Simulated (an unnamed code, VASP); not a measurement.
## Two plane-wave programs on WSe2

```xyz
3
Lattice="0.0000 3.1033 3.1033 3.1033 0.0000 3.1033 3.1033 3.1033 0.0000" Properties=species:S:1:pos:R:3 pbc="T T T"
W     3.1033    3.1033    3.1033
Se    1.5516    1.5516    1.5516
Se    0.0000    0.0000    0.0000
```

Alike in both runs: task relaxation of cell and atoms; functional PBE; k mesh 14 × 14 × 14; occupations gaussian, width 0.1 eV; no spin polarisation.

|  | VASP | unnamed code |
| --- | --- | --- |
| version | VASP 6.6.1 | unnamed code |
| potentials or method | VASP PAW PBE potentials, release 64 (W_sv, Se) | scalar-relativistic, plane waves, PAW |
| plane-wave cutoff (eV) | 500 | 420 |
| valence electrons in the cell | 26 | 46 |

The unnamed code gave:

| Item | Value |
| --- | --- |
| gap on the k mesh at the Fermi level, each at its own relaxed structure (eV) | none |
| relaxed volume (Å³/atom) | 19.89 |
| relaxed length of the cell vector where the two differ most in proportion (Å) | 4.386 |

Problem. Estimate VASP's values.

Solution. gap on the k mesh at the Fermi level, each at its own relaxed structure (eV): none; relaxed volume (Å³/atom): 19.92; relaxed length of the cell vector where the two differ most in proportion (Å): 4.389.

A gap of «none» marks a metal or a gap that the smearing closes. VASP's potentials hold 26 valence electrons a cell and the unnamed code's 46, so a difference there can come from the potentials and not from the codes.

Spin-orbit coupling is off throughout. Noted on VASP's run: the relaxation stopped at its first step, so nothing moved.

How long it took:

|  | VASP | unnamed code |
| --- | --- | --- |
| wall time | not given | 41 s |
| run on | 1 core | 1 thread |
| processor | Intel Xeon 8259CL | AMD EPYC 7R43 (Zen 3) |
| launch command | `mpirun -np 1 vasp_std > vasp.out` | `dft run input.yaml --threads 1 --pin off --max-ram 2560MiB --backend cpu --events-out ev --progress --plain --runs-dir out` |

Each run was timed once on a host shared with other jobs, which can slow it. The unnamed code's time covers its whole relaxation, of 4 steps. The unnamed code was a development build.
